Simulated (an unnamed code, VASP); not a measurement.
# One calculation of MgI2, two programs

```
CELL_PARAMETERS angstrom
4.15370 0.00000 0.00000
-2.07685 3.59721 0.00000
0.00000 0.00000 6.86200
ATOMIC_POSITIONS crystal
Mg 0.00000 0.00000 0.00000
I 0.33333 0.66667 0.75763
I 0.66667 0.33333 0.24237
```

Alike in both runs: task relaxation of cell and atoms; functional PBE; k mesh 6 × 6 × 4; occupations gaussian, width 0.02 eV; no spin polarisation.

|  | VASP | unnamed code |
| --- | --- | --- |
| version | VASP 6.6.1 | unnamed code |
| potentials or method | VASP PAW PBE potentials, release 64 (Mg, I), cutoff 600 eV | scalar-relativistic, plane waves, PAW |
| valence electrons in the cell | 16 | 44 |

```tsv
	VASP	unnamed code	unnamed code less VASP
gap on the k mesh at the Fermi level, each at its own relaxed structure (eV)	3.62	3.63	+0.010
relaxed volume (Å³/atom)	39.86	40.24	+0.386
relaxed cell length with the largest relative difference (Å)	7.795	7.874	+0.0794
```

VASP's potentials hold 16 valence electrons a cell and the unnamed code's 44, so a difference there can come from the potentials and not from the codes.

Neither program's run includes spin-orbit coupling. Noted on VASP's run: the volume moved by over 15 %.

Cost of the runs:

|  | VASP | unnamed code |
| --- | --- | --- |
| wall time | not given | 62 s |
| run on | 1 core | 1 thread |
| processor | Intel Xeon Platinum 8375C (Ice Lake) | Arm Neoverse V1 |
| launch command | `mpirun -np 1 vasp_std > vasp.out` | `dft run input.yaml --threads 1 --pin off --max-ram 2560MiB --backend cpu --events-out ev --progress --plain --runs-dir out` |

Each time is that of a single run on a host shared with other jobs, which can slow it. The unnamed code's time covers its whole relaxation, of 13 steps. The unnamed code was a development build. These times show the scale of the cost.
